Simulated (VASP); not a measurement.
# W4C3 in VASP: single point with PBE+D3(BJ)

Aim: the single point of W4C3 with PBE+D3(BJ).

Everything below comes from runs of VASP 6.6.1. Logs are shortened: lines on timing, memory, paths and dates and some standing lists are left out, and cuts for length are marked.

## Step 1: The cell of the first run

The cell holds a slab with vacuum, 7 atoms: a = 2.902 Å, b = 2.902 Å, c = 29.968 Å, α = 90.00°, β = 90.00°, γ = 120.00°.

## Step 2: Single point, PBE+D3(BJ)

Input file INCAR:

```
SYSTEM = W4C3
PREC     = Accurate       ! precision mode
ENCUT    = 520            ! plane-wave cutoff, eV
EDIFF    = 1E-6           ! SCF threshold, eV
ISMEAR   = 1              ! smearing method
SIGMA    = 0.1            ! smearing width, eV
LREAL    = .FALSE.        ! projectors in reciprocal space
LASPH    = .TRUE.         ! aspherical terms in the spheres
NELM     = 120            ! most SCF steps
ALGO     = Normal         ! electronic algorithm
ISIF     = 2              ! what is computed and relaxed
LWAVE    = .FALSE.        ! write WAVECAR
LCHARG   = .FALSE.        ! write CHGCAR
LDIPOL   = .TRUE.       
IDIPOL   = 3            
DIPOL    = 0.5 0.5 0.341
GGA      = PE             ! functional
IVDW     = 12             ! dispersion correction
NBANDS   = 43             ! bands
GGA_COMPAT= .FALSE.      
NELMDL   = -8
```

Input file KPOINTS:

```
regular mesh
0
G
  15 15 1
  0 0 0
```

Input file POSCAR:

```
W4C3
1.0
    1.4511908809      2.5135363372      0.0000000000
   -2.9023817618      0.0000000000      0.0000000000
    0.0000000000      0.0000000000     29.9681976580
W C
4 3
Direct
    0.0000000000      0.0000000000      0.2002122406
    0.0000000000      0.0000000000      0.2934638861
    0.0000000000      0.0000000000      0.3880801078
    0.0000000000      0.0000000000      0.4814643040
    0.6666666667      0.3333333333      0.2455763746
    0.6666666667      0.3333333333      0.3408863940
    0.6666666667      0.3333333333      0.4359513526
```

Potentials or basis: VASP PAW PBE potentials, release 64 (W_sv, C).

Started as:

```sh
cat potpaw_PBE.64/W_sv/POTCAR potpaw_PBE.64/C/POTCAR > POTCAR
mpirun -np 1 vasp_std > vasp.out
```

OUTCAR:

```text
SYSTEM = W4C3
   PREC = Accurate
   ENCUT = 520
   EDIFF = 1E-6
   ISMEAR = 1
   LREAL = .FALSE.
   LASPH = .TRUE.
   NELM = 120
   ISIF = 2
   GGA = PE
   IVDW = 12
   NELMDL = -8
 IVDW          = 12

 ion  position               nearest neighbor table
   1  0.000  0.000  0.200-   5 2.16   5 2.16   5 2.16   2 2.79
   2  0.000  0.000  0.293-   6 2.20   6 2.20   6 2.20   5 2.21   5 2.21   5 2.21   1 2.79   3 2.84

   3  0.000  0.000  0.388-   6 2.19   6 2.19   6 2.19   7 2.21   7 2.21   7 2.21   4 2.80   2 2.84

   4  0.000  0.000  0.481-   7 2.16   7 2.16   7 2.16   3 2.80
   5  0.667  0.333  0.246-   1 2.16   1 2.16   1 2.16   2 2.21   2 2.21   2 2.21
   6  0.667  0.333  0.341-   3 2.19   3 2.19   3 2.19   2 2.20   2 2.20   2 2.20
   7  0.667  0.333  0.436-   4 2.16   4 2.16   4 2.16   3 2.21   3 2.21   3 2.21

  LATTYP: Found a hexagonal cell.
 ALAT       =     2.9023817618
 C/A-ratio  =    10.3253810551

  Lattice vectors:

 A1 = (   1.4511908809,   2.5135363372,   0.0000000000)
 A2 = (  -2.9023817618,   0.0000000000,   0.0000000000)
 A3 = (   0.0000000000,   0.0000000000,  29.9681976580)

Analysis of symmetry for initial positions (statically):
=====================================================================
 Subroutine PRICEL returns:
 Original cell was already a primitive cell.

 Routine SETGRP: Setting up the symmetry group for a
 hexagonal supercell.

 Subroutine GETGRP returns: Found  6 space group operations
 (whereof  6 operations were pure point group operations)
 out of a pool of 24 trial point group operations.

The static configuration has the point symmetry C_3v.

Analysis of symmetry for dynamics (positions and initial velocities):
=====================================================================
 Subroutine PRICEL returns:
 Original cell was already a primitive cell.

 Routine SETGRP: Setting up the symmetry group for a
 hexagonal supercell.

 Subroutine GETGRP returns: Found  6 space group operations
 (whereof  6 operations were pure point group operations)
 out of a pool of 24 trial point group operations.

The dynamic configuration has the point symmetry C_3v.

 Subroutine INISYM returns: Found  6 space group operations
 (whereof  6 operations are pure point group operations),
 and found     1 'primitive' translations

----------------------------------------------------------------------------------------

                                     Primitive cell

  volume of cell :     218.6253

  direct lattice vectors                    reciprocal lattice vectors
     1.451190881  2.513536337  0.000000000     0.000000000  0.397845850  0.000000000
    -2.902381762  0.000000000  0.000000000    -0.344544613  0.198922925  0.000000000
     0.000000000  0.000000000 29.968197658     0.000000000  0.000000000  0.033368707

  length of vectors
     2.902381762  2.902381762 29.968197658     0.397845850  0.397845850  0.033368707

  position of ions in fractional coordinates (direct lattice)
     0.000000000  0.000000000  0.200212241
     0.000000000  0.000000000  0.293463886
     0.000000000  0.000000000  0.388080108
     0.000000000  0.000000000  0.481464304
     0.666666667  0.333333333  0.245576375
     0.666666667  0.333333333  0.340886394
     0.666666667  0.333333333  0.435951353

  ion indices of the primitive-cell ions
   primitive index   ion index
                 1           1
                 2           2
                 3           3
                 4           4
                 5           5
                 6           6
                 7           7

----------------------------------------------------------------------------------------

 KPOINTS: regular mesh

Automatic generation of k-mesh.
 Grid dimensions read from file:
 generate k-points for:   15   15    1

 Generating k-lattice:

  Cartesian coordinates                     Fractional coordinates (reciprocal lattice)
     0.000000000  0.026523057  0.000000000     0.066666667  0.000000000  0.000000000
    -0.022969641  0.013261528  0.000000000     0.000000000  0.066666667  0.000000000
     0.000000000  0.000000000  0.033368707     0.000000000  0.000000000  1.000000000

  Length of vectors
     0.026523057  0.026523057  0.033368707

  Shift w.r.t. Gamma in fractional coordinates (k-lattice)
     0.000000000  0.000000000  0.000000000

 Subroutine IBZKPT returns following result:
 ===========================================

 Found     27 irreducible k-points:

 Following reciprocal coordinates:
            Coordinates               Weight
  0.000000  0.000000  0.000000      1.000000
  0.066667  0.000000  0.000000      6.000000
  0.133333  0.000000  0.000000      6.000000
  0.200000  0.000000  0.000000      6.000000
  0.266667  0.000000  0.000000      6.000000
  0.333333  0.000000  0.000000      6.000000
[... 16 lines left out ...]
  0.333333  0.200000  0.000000     12.000000
  0.400000  0.200000  0.000000      6.000000
 [... further k-points ...]
   k-points           NKPTS =     27   k-points in BZ     NKDIM =     27   number of bands    NBANDS=     43
   number of dos      NEDOS =    301   number of ions     NIONS =      7
   total plane-waves  NPLWV = 129024
   dimension x,y,z NGX =    24 NGY =   24 NGZ =  224
   dimension x,y,z NGXF=    48 NGYF=   48 NGZF=  448
   ions per type =               4   3
   NGX,Y,Z   is equivalent  to a cutoff of  13.75, 13.75, 12.43 a.u.
   NGXF,Y,Z  is equivalent  to a cutoff of  27.49, 27.49, 24.85 a.u.
 SYSTEM =  W4C3
   PREC   = accura    normal or accurate (medium, high low for compatibility)
   ISTART =      0    job   : 0-new  1-cont  2-samecut
   ICHARG =      2    charge: 1-file 2-atom 10-const
   ISPIN  =      1    spin polarized calculation?
   LNONCOLLINEAR =      F non collinear calculations
   LSORBIT =      F    spin-orbit coupling
   LASPH  =      T    aspherical Exc in radial PAW
   ENCUT  =  520.0 eV  38.22 Ry    6.18 a.u.   5.40  5.40 55.72*2*pi/ulx,y,z
   NELM   =    120;   NELMIN=  2; NELMDL= -8     # of ELM steps
   EDIFF  = 0.1E-05   stopping-criterion for ELM
   LREAL  =      F    real-space projection
   EDIFFG = 0.1E-04   stopping-criterion for IOM
   NSW    =      0    number of steps for IOM
   IBRION =     -1    ionic relax: 0-MD 1-quasi-New 2-CG
   NFREE  =      0    steps in history (QN), initial steepest desc. (CG)
   ISIF   =      2    stress and relaxation
   ISYM   =      2    0-nonsym 1-usesym 2-fastsym
   POTIM  = 0.5000    time-step for ionic-motion
   TEBEG  =    0.0;   TEEND  =   0.0 temperature during run
   PSTRESS=    0.0 pullay stress
   NELECT =      68.0000    total number of electrons
   NUPDOWN=      -1.0000    fix difference up-down
   EMIN   =  10.00;   EMAX   =-10.00  energy-range for DOS
   EFERMI =   0.00;   METHOD = LEGACY
   ISMEAR =     1;   SIGMA  =   0.10  broadening in eV -4-tet -1-fermi 0-gaus
   EFERMI_NEDOS =   21; number of points for ismear=-14 and -15
   IALGO  =     38    algorithm
   IMIX   =      4    mixing-type and parameters
     AMIX     =   0.40;   BMIX     =  1.00
     AMIX_MAG =   1.60;   BMIX_MAG =  1.00
  volume/ion in A,a.u.               =      31.23       210.77
  Fermi-wavevector in a.u.,A,eV,Ry     =   1.109203  2.096090 16.739673  1.230331
  Thomas-Fermi vector in A             =   2.245740
   LORBIT       =      0    0 simple, 1 ext, 2 COOP (PROOUT), +10 PAW based schemes
   GGA     = PE    functional components
   LHFCALC =     F    Hartree Fock is set to
   AEXX    =    0.0000 exact exchange contribution
   IVDW    =    12    specifies the selected vdW correction
   LEPSILON=     F    determine dielectric tensor
   LRPA    =     F    only Hartree local field effects (RPA)
 non-spin polarized calculation
 Methfessel and Paxton  Order N= 1 SIGMA  =   0.10
  energy-cutoff  :      520.00
  volume of cell :      218.63
 maximum number of plane-waves:      5993
 NGX is ok and might be reduce to    24
   NGX = 11   NGY = 11   NGZ =111

 dipolmoment           0.000000      0.000000     -0.307284 electrons x Angstroem

 number of electron      68.0000002 magnetization

 dipolmoment           0.000000      0.000000      0.000027 electrons x Angstroem

 Free energy of the ion-electron system (eV)
  ---------------------------------------------------
  ext. energy  EPLUGINS =         0.00000000
  ---------------------------------------------------
  free energy    TOTEN  =       -77.26328932 eV

  energy without entropy =      -77.26324150  energy(sigma->0) =      -77.26327338

 E-fermi :   0.9594     XC(G=0):  -5.6560

 val. band max:        0.9557282616   @ k =   0.0667   0.0667   0.0000
 cond. band min:       1.0717772850   @ k =   0.1333   0.0000   0.0000
 fundamental gap:      0.1160490234
 Fermi energy:         0.9593732638

 k-point     1 :       0.0000    0.0000    0.0000
  band No.  band energies     occupation
      1     -73.4341      2.00000
      2     -73.4119      2.00000
      3     -73.1588      2.00000
      4     -73.1555      2.00000
      5     -38.1057      2.00000
      6     -37.8458      2.00000
[... 35 lines left out ...]
     42       3.6995      0.00000
     43       3.8506      0.00000

 k-point     2 :       0.0667    0.0000    0.0000
  band No.  band energies     occupation
      1     -73.4315      2.00000
      2     -73.4094      2.00000
      3     -73.1564      2.00000
      4     -73.1531      2.00000
      5     -38.0987      2.00000
      6     -37.8398      2.00000
[... 35 lines left out ...]
     42       3.7222      0.00000
     43       3.8076      0.00000

 k-point     3 :       0.1333    0.0000    0.0000
  band No.  band energies     occupation
      1     -73.4243      2.00000
      2     -73.4022      2.00000
      3     -73.1496      2.00000
      4     -73.1463      2.00000
      5     -38.0789      2.00000
      6     -37.8229      2.00000
[... 919 lines left out ...]
      6     -37.9422      2.00000
[... 35 lines left out ...]
     42       5.3751      0.00000
     43       6.1845      0.00000

 k-point    24 :       0.4000    0.2000    0.0000
  band No.  band energies     occupation
      1     -73.3704      2.00000
      2     -73.3489      2.00000
      3     -73.0983      2.00000
      4     -73.0949      2.00000
      5     -38.0118      2.00000
      6     -37.9573      2.00000
[... 35 lines left out ...]
     42       5.2359      0.00000
     43       6.4452      0.00000

 [... further k-points ...]

------------------------ aborting loop because EDIFF is reached ----------------------------------------

 vacuum level on the upper side and lower side of the slab       (xc-potential included)        -0.004        -0.005

 Edisp (eV)   -2.70403

 E8    (eV) :    -1.2933

  FORCE on cell =-STRESS in cart. coord.  units (eV):
  Direction    XX          YY          ZZ          XY          YZ          ZX
  --------------------------------------------------------------------------------------
  -------------------------------------------------------------------------------------
  Total      -4.64702    -4.64702     0.46760     0.00000    -0.00000     0.00000
  in kB     -34.05531   -34.05531     3.42680     0.00000    -0.00000     0.00000
  external pressure =      -21.56 kB  Pullay stress =        0.00 kB

 VOLUME and BASIS-vectors are now :
 -----------------------------------------------------------------------------
  energy-cutoff  :      520.00
  volume of cell :      218.63
      direct lattice vectors                 reciprocal lattice vectors
     1.451190881  2.513536337  0.000000000     0.000000000  0.397845850  0.000000000
    -2.902381762  0.000000000  0.000000000    -0.344544613  0.198922925  0.000000000
     0.000000000  0.000000000 29.968197658     0.000000000  0.000000000  0.033368707

 POSITION                                       TOTAL-FORCE (eV/Angst)
 -----------------------------------------------------------------------------------
      0.00000      0.00000      6.00000        -0.000000      0.000000     -0.059050
      0.00000      0.00000      8.79458         0.000000     -0.000000     -0.012531
      0.00000      0.00000     11.63006         0.000000     -0.000000      0.108939
      0.00000      0.00000     14.42862        -0.000000     -0.000000     -0.030466
      0.00000      1.67569      7.35948         0.000000     -0.000000     -0.007565
      0.00000      1.67569     10.21575         0.000000     -0.000000     -0.073645
      0.00000      1.67569     13.06468         0.000000     -0.000000      0.074318
 -----------------------------------------------------------------------------------
    total drift:                               -0.000000     -0.000000     -0.000790

  FREE ENERGIE OF THE ION-ELECTRON SYSTEM (eV)
  ---------------------------------------------------
  free  energy   TOTEN  =       -79.9673148650 eV

  energy  without entropy=      -79.9672670513  energy(sigma->0) =      -79.96729893

 vacuum level on the upper side and lower side of the slab         5.845         5.900
```

Run time: 9.8 min. Hardware: 1 thread of Intel Xeon (Emerald Rapids), shared host; peak memory 0.48 GiB.

Results:

```
Free energy                : -79.9673 eV
Largest force              : 0.109 eV/Å
Band gap on the k mesh     : zero (bands 34 and 35 overlap by 0.68 eV)
Dispersion energy per atom : -0.386 eV
```

Forces in eV/Å, atoms in the order of the input:
```
W    0.000  0.000 -0.059
W    0.000  0.000 -0.013
W    0.000  0.000  0.109
W    0.000  0.000 -0.030
C    0.000  0.000 -0.008
C    0.000  0.000 -0.074
C    0.000  0.000  0.074
```

Caveat: spin-orbit coupling is left out, which moves the levels of the heavy elements.

The gap in the log of VASP goes by the Fermi energy; the results here count the filled bands.